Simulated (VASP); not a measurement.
# BP: single point with PBE

BP:

```
B P
1.0
     6.15982    0.00000    0.00000
    -3.07991    5.33456    0.00000
     0.00000    0.00000    5.01457
B P
8 8
Direct
  0.00706 0.00508 0.99550
  0.98785 0.96922 0.51972
  0.02130 0.51193 0.99293
  0.02460 0.51930 0.49284
  0.49390 0.97451 0.98406
  0.50589 0.99357 0.48509
  0.50103 0.49870 0.98979
  0.49315 0.50162 0.50522
  0.17328 0.33130 0.25994
  0.32772 0.17115 0.73865
  0.16082 0.84248 0.24999
  0.33350 0.66087 0.75676
  0.67191 0.33043 0.25300
  0.82731 0.17172 0.74194
  0.66779 0.83266 0.25256
  0.82555 0.66849 0.75933
```

| Property | Result |
| --- | --- |
| Program | VASP 6.6.1 |
| Task | single point |
| Functional | PBE |
| Potentials or basis | VASP PAW PBE potentials, release 64 (B, P) |
| Cutoff | 520 eV |
| k mesh | 3 × 3 × 4 |
| Occupations | fermi-dirac, width 0.039 eV |
| Spin | no spin polarisation |

```json
{
 "Pressure": "1.8 GPa",
 "Largest force": "1.014 eV/Å",
 "Band gap on the k mesh": "zero (band 32 reaches 10.32 eV, above the bottom of band 33 at 8.84 eV)"
}
```

Forces in eV/Å, atoms in the order of the input:
```
B   -0.260  0.258  0.164
B   -0.325  0.950 -0.010
B   -0.697 -0.549  0.020
B   -0.408 -0.792 -0.340
B   -0.011  0.880 -0.313
B   -0.263  0.699 -0.375
B    0.380 -0.254  0.395
B    0.445 -0.447 -0.350
P   -0.412  0.330 -0.514
P    0.427 -0.666  0.634
P    0.766 -0.329  0.002
P   -0.420  0.300 -0.067
P   -0.082  0.360 -0.028
P    0.426 -0.216  0.603
P   -0.124 -0.107 -0.014
P    0.555 -0.417  0.193
```

Stress tensor (GPa, compression positive):
```
 0.06 -0.69 -0.46
-0.69  1.58 -0.35
-0.46 -0.35  3.77
```

Levels at points of the mesh, in eV from the Fermi level:
| k point | band 29 | band 30 | band 31 | band 32 | band 33 | band 34 | band 35 | band 36 |
| --- | --- | --- | --- | --- | --- | --- | --- | --- |
| (0.00, 0.00, 0.00) | 0.27 | 0.30 | 0.47 | 0.57 | 0.77 | 0.80 | 0.86 | 0.87 |
| (0.00, 0.00, 0.50) | -0.91 | -0.72 | -0.61 | -0.48 | -0.41 | -0.35 | -0.22 | -0.18 |

Run time: 3.2 min on 1 thread of AMD EPYC 7R43 64-Core Processor (Zen 3), on a shared host, peak memory 0.29 GiB.

Caveat: the k points lie up to 0.39 Å⁻¹ apart; forces of over 1 eV/Å act on the atoms, so gaps and moduli don't describe the material at rest.
